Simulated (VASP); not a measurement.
Crystal: PtSe.

```xyz
4
Lattice="4.0323 0.0000 0.0000 -2.0161 3.4920 0.0000 0.0000 0.0000 6.4575" Properties=species:S:1:pos:R:3 pbc="T T T"
Pt    0.0000    2.3280    0.0000
Pt    2.0161    1.1640    3.2288
Se    0.0000    2.3280    2.4674
Se    2.0161    1.1640    5.6962
```

| Quantity | Value |
| --- | --- |
| Program | VASP 6.6.1 |
| Task | relaxation of cell and atoms |
| Functional | PBE |
| Potentials or basis | VASP PAW PBE potentials, release 64 (Pt, Se) |
| Cutoff | 600 eV |
| k mesh | 12 × 12 × 8 |
| Occupations | gaussian, width 0.1 eV |
| Spin | no spin polarisation |

At the start: pressure 2.1 GPa; volume 22.73 Å³/atom.

Q: How do energy, volume and symmetry change on relaxing?

A: Over 16 steps the energy falls by 23.2 meV/atom and the volume is 22.72 Å³/atom (-0.1 %); space group P6_3mc (No. 186, to 0.1 Å) before and after.

Step by step:
```csv
step,energy change (eV),largest force (eV/Å),pressure (GPa),volume (Å³)
1,0.0000,0.2381,2.11,90.93
2,-0.0107,0.1432,-1.93,94.91
3,-0.0189,0.1788,-0.42,93.29
4,-0.0291,0.1303,-0.36,93.21
5,-0.0506,0.0474,-0.25,92.95
6,-0.0466,0.5111,-0.32,92.32
7,-0.0564,0.2329,-0.23,92.70
8,-0.0629,0.2037,-0.24,92.58
9,-0.0787,0.1251,-0.27,92.17
10,-0.0924,0.0100,-0.22,91.26
11,-0.0925,0.0001,-0.21,91.17
12,-0.0926,0.0043,-0.21,91.13
13,-0.0926,0.0083,-0.20,91.10
14,-0.0927,0.0113,0.01,90.88
15,-0.0927,0.0115,0.01,90.88
16,-0.0927,0.0044,0.01,90.88
```

Final structure:
```
CELL_PARAMETERS angstrom
3.83821 0.00000 0.00000
-1.91910 3.32399 0.00000
0.00000 0.00000 7.12322
ATOMIC_POSITIONS crystal
Pt 0.33333 0.66667 0.01664
Pt 0.66667 0.33333 0.51664
Se 0.33333 0.66667 0.36546
Se 0.66667 0.33333 0.86546
```

Cost: the PBE cell relaxation behind this (4 atoms in its input) took 18 min of wall time on one MPI rank of Intel Xeon Platinum 8259CL (Skylake/Cascade Lake). The command was `mpirun -np 1 vasp_std > vasp.out`. The host was shared with other jobs, which can slow a run.
